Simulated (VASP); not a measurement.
# SnSe2 (P4/mmm) in VASP: relaxation of cell and atoms with PBE

Aim: the relaxation of cell and atoms of SnSe2 with PBE.

Everything below comes from runs of VASP 6.6.1. Logs are shortened: lines on timing, memory, paths and dates and some standing lists are left out, and cuts for length are marked.

### 1 The cell of the first run

It takes space group P4/mmm (No. 123, tetragonal). The conventional cell has a = 6.184 Å, b = 6.184 Å, c = 5.445 Å, α = 90.00°, β = 90.00°, γ = 90.00°. Sn (site symmetry 4/mmm) has 4 Se at 1.85 Å within 2.5 Å. Sn (site symmetry 4/mmm) has 4 Se at 2.52 Å within 3.3 Å. Within 2.7 Å of Se (site symmetry m2m) lie 2 Sn at 1.85 to 2.52 Å and 2 Se at 2.62 Å.

The cell was generated, and may not be a known phase.

### 2 Relaxation of cell and atoms, PBE

File INCAR:

```
ALGO = Normal
EDIFF = 1E-7
EDIFFG = -0.04
ENCUT = 500
GGA = PE
GGA_COMPAT = False
IBRION = 2
ISIF = 3
ISMEAR = 0
KPAR = 8
LASPH = True
LCHARG = False
LREAL = False
LWAVE = False
NELM = 120
NELMIN = 4
NSW = 90
PREC = Accurate
SIGMA = 0.1
```

File KPOINTS:

```
k-points
0
Gamma
  4 4 4
```

File POSCAR:

```
SnSe2
1.0
    6.1840599900      0.0000000000      0.0000000000
    0.0000000000      6.1840599900      0.0000000000
    0.0000000000      0.0000000000      5.4447646300
Sn Se
2 4
Direct
    0.0000000000      0.0000000000      0.0000000000
    0.5000000000      0.5000000000      0.0000000000
    0.2120342100      0.2120342100      0.0000000000
    0.7879657900      0.7879657900      0.0000000000
    0.7879657900      0.2120342100      0.0000000000
    0.2120342100      0.7879657900      0.0000000000
```

Potentials or basis: VASP PAW PBE potentials, release 64 (Sn_d, Se).

The run is started by

```
cat potpaw_PBE.64/Sn_d/POTCAR potpaw_PBE.64/Se/POTCAR > POTCAR
mpirun -np 8 vasp_std > vasp.out
```

OUTCAR:

```text
EDIFF = 1E-7
   EDIFFG = -0.04
   ENCUT = 500
   GGA = PE
   IBRION = 2
   ISIF = 3
   ISMEAR = 0
   LASPH = True
   LREAL = False
   NELM = 120
   NELMIN = 4
   NSW = 90
   PREC = Accurate

 ion  position               nearest neighbor table
   1  0.000  0.000  0.000-   3 1.85   4 1.85   5 1.85   6 1.85
   2  0.500  0.500  0.000-   3 2.52   4 2.52   5 2.52   6 2.52
   3  0.212  0.212  0.000-   1 1.85   2 2.52   5 2.62   6 2.62
   4  0.788  0.788  0.000-   1 1.85   2 2.52   5 2.62   6 2.62
   5  0.788  0.212  0.000-   1 1.85   2 2.52   3 2.62   4 2.62
   6  0.212  0.788  0.000-   1 1.85   2 2.52   3 2.62   4 2.62

  LATTYP: Found a simple tetragonal cell.
 ALAT       =     6.1840599900
 C/A-ratio  =     0.8804514573

  Lattice vectors:

 A1 = (   6.1840599900,   0.0000000000,   0.0000000000)
 A2 = (   0.0000000000,   6.1840599900,   0.0000000000)
 A3 = (   0.0000000000,   0.0000000000,   5.4447646300)

Analysis of symmetry for initial positions (statically):
=====================================================================
 Subroutine PRICEL returns:
 Original cell was already a primitive cell.

 Routine SETGRP: Setting up the symmetry group for a
 simple tetragonal supercell.

 Subroutine GETGRP returns: Found 16 space group operations
 (whereof 16 operations were pure point group operations)
 out of a pool of 16 trial point group operations.

The static configuration has the point symmetry D_4h.

Analysis of symmetry for dynamics (positions and initial velocities):
=====================================================================
 Subroutine PRICEL returns:
 Original cell was already a primitive cell.

 Routine SETGRP: Setting up the symmetry group for a
 simple tetragonal supercell.

 Subroutine GETGRP returns: Found 16 space group operations
 (whereof 16 operations were pure point group operations)
 out of a pool of 16 trial point group operations.

The dynamic configuration has the point symmetry D_4h.

 Subroutine INISYM returns: Found 16 space group operations
 (whereof 16 operations are pure point group operations),
 and found     1 'primitive' translations

----------------------------------------------------------------------------------------

                                     Primitive cell

  volume of cell :     208.2219

  direct lattice vectors                    reciprocal lattice vectors
     6.184059990  0.000000000  0.000000000     0.161706064  0.000000000  0.000000000
[... 82 lines left out ...]
   LNONCOLLINEAR =      F non collinear calculations
   LSORBIT =      F    spin-orbit coupling
   LASPH  =      T    aspherical Exc in radial PAW
   ENCUT  =  500.0 eV  36.75 Ry    6.06 a.u.  11.27 11.27  9.93*2*pi/ulx,y,z
   NELM   =    120;   NELMIN=  4; NELMDL= -5     # of ELM steps
   EDIFF  = 0.1E-06   stopping-criterion for ELM
   LREAL  =      F    real-space projection
   EDIFFG = -.4E-01   stopping-criterion for IOM
   NSW    =     90    number of steps for IOM
   IBRION =      2    ionic relax: 0-MD 1-quasi-New 2-CG
   NFREE  =      1    steps in history (QN), initial steepest desc. (CG)
   ISIF   =      3    stress and relaxation
   ISYM   =      2    0-nonsym 1-usesym 2-fastsym
   POTIM  = 0.5000    time-step for ionic-motion
   TEBEG  =    0.0;   TEEND  =   0.0 temperature during run
   PSTRESS=    0.0 pullay stress
   NELECT =      52.0000    total number of electrons
   NUPDOWN=      -1.0000    fix difference up-down
   EMIN   =  10.00;   EMAX   =-10.00  energy-range for DOS
   EFERMI =   0.00;   METHOD = LEGACY
   ISMEAR =     0;   SIGMA  =   0.10  broadening in eV -4-tet -1-fermi 0-gaus
   EFERMI_NEDOS =   21; number of points for ismear=-14 and -15
   IALGO  =     38    algorithm
   IMIX   =      4    mixing-type and parameters
     AMIX     =   0.40;   BMIX     =  1.00
     AMIX_MAG =   1.60;   BMIX_MAG =  1.00
  volume/ion in A,a.u.               =      34.70       234.19
  Fermi-wavevector in a.u.,A,eV,Ry     =   1.030941  1.948196 14.460805  1.062839
  Thomas-Fermi vector in A             =   2.165064
   LORBIT       =      0    0 simple, 1 ext, 2 COOP (PROOUT), +10 PAW based schemes
   GGA     = PE    functional components
   LHFCALC =     F    Hartree Fock is set to
   AEXX    =    0.0000 exact exchange contribution
   IVDW    =     0    specifies the selected vdW correction
   LEPSILON=     F    determine dielectric tensor
   LRPA    =     F    only Hartree local field effects (RPA)
 conjugate gradient relaxation of ions
 non-spin polarized calculation
 Gauss-broadening in eV      SIGMA  =   0.10
  energy-cutoff  :      500.00
  volume of cell :      208.22
 maximum number of plane-waves:      5320
 NGX is ok and might be reduce to    48

--------------------------------------- Ionic step        1  -------------------------------------------

 number of electron      51.9999996 magnetization

 Free energy of the ion-electron system (eV)
  ---------------------------------------------------
  ext. energy  EPLUGINS =         0.00000000
  ---------------------------------------------------
  free energy    TOTEN  =         9.20793065 eV

  energy without entropy =        9.22006044  energy(sigma->0) =        9.21399554

------------------------ aborting loop because EDIFF is reached ----------------------------------------

  FORCE on cell =-STRESS in cart. coord.  units (eV):
  Direction    XX          YY          ZZ          XY          YZ          ZX
  --------------------------------------------------------------------------------------
  -------------------------------------------------------------------------------------
  Total      132.2014158    132.2014158     -0.2119839      0.0000000     -0.0000000     -0.0000000
  in kB     1017.2324137   1017.2324137     -1.6311236      0.0000000     -0.0000000     -0.0000000
  external PRESSURE =     677.6112346 kB  Pullay stress =       0.0000000 kB
[... 1961 lines left out ...]
     30       1.8532      0.00000
     31       3.8403      0.00000

[... ionic steps 4 to 49 ...]

--------------------------------------- Ionic step       50  -------------------------------------------

 number of electron      52.0000038 magnetization

------------------------ aborting loop because EDIFF is reached ----------------------------------------
[... 75 lines left out ...]
--------------------------------------- Ionic step       52  -------------------------------------------

 number of electron      52.0000013 magnetization

 Free energy of the ion-electron system (eV)
  ---------------------------------------------------
  ext. energy  EPLUGINS =         0.00000000
  ---------------------------------------------------
  free energy    TOTEN  =       -19.61230105 eV

  energy without entropy =      -19.60077496  energy(sigma->0) =      -19.60653801

 E-fermi :  -1.0704     XC(G=0):  -5.8900

 val. band max:       -1.1857215071   @ k =   0.2500   0.0000   0.5000
 cond. band min:      -0.9679330357   @ k =   0.2500   0.2500   0.0000
 fundamental gap:      0.2177884714
 Fermi energy:        -1.0704284946
[... 643 lines left out ...]
  FREE ENERGIE OF THE ION-ELECTRON SYSTEM (eV)
  ---------------------------------------------------
  free  energy   TOTEN  =       -19.6123010485 eV

  energy  without entropy=      -19.6007749628  energy(sigma->0) =      -19.60653801

 reached required accuracy - stopping structural energy minimisation
```

It took 21 min on 8 MPI ranks of AMD EPYC 7R13 (Zen 3), shared host; peak memory 0.39 GiB.

Results:

```
Free energy                           : -19.6123 eV
Relaxed cell                          : a = 7.454 Å, b = 7.454 Å, c = 5.997 Å, α = 90.00°, β = 90.00°, γ = 90.00°
Space group after relaxing (to 0.1 Å) : P4/mmm (No. 123)
Pressure after relaxing               : 0.0 GPa
Largest force after relaxing          : 0.016 eV/Å
Band gap on the k mesh                : 0.22 eV (least direct gap 0.24 eV)
```

Forces on the atoms (eV/Å):
```
Sn   0.000  0.000  0.000
Sn   0.000  0.000  0.000
Se  -0.011 -0.011  0.000
Se   0.011  0.011  0.000
Se   0.011 -0.011  0.000
Se  -0.011  0.011  0.000
```

Final structure:
```
CELL_PARAMETERS angstrom
7.45441 0.00000 0.00000
0.00000 7.45441 0.00000
0.00000 0.00000 5.99750
ATOMIC_POSITIONS crystal
Sn 0.00000 0.00000 0.00000
Sn 0.50000 0.50000 0.00000
Se 0.25020 0.25020 0.00000
Se 0.74980 0.74980 0.00000
Se 0.74980 0.25020 0.00000
Se 0.25020 0.74980 0.00000
```

Caveat: semilocal functionals underestimate gaps, and a narrow one can read as zero; spin-orbit coupling is left out, which moves the levels of the heavy elements. A k mesh can miss the band edges.
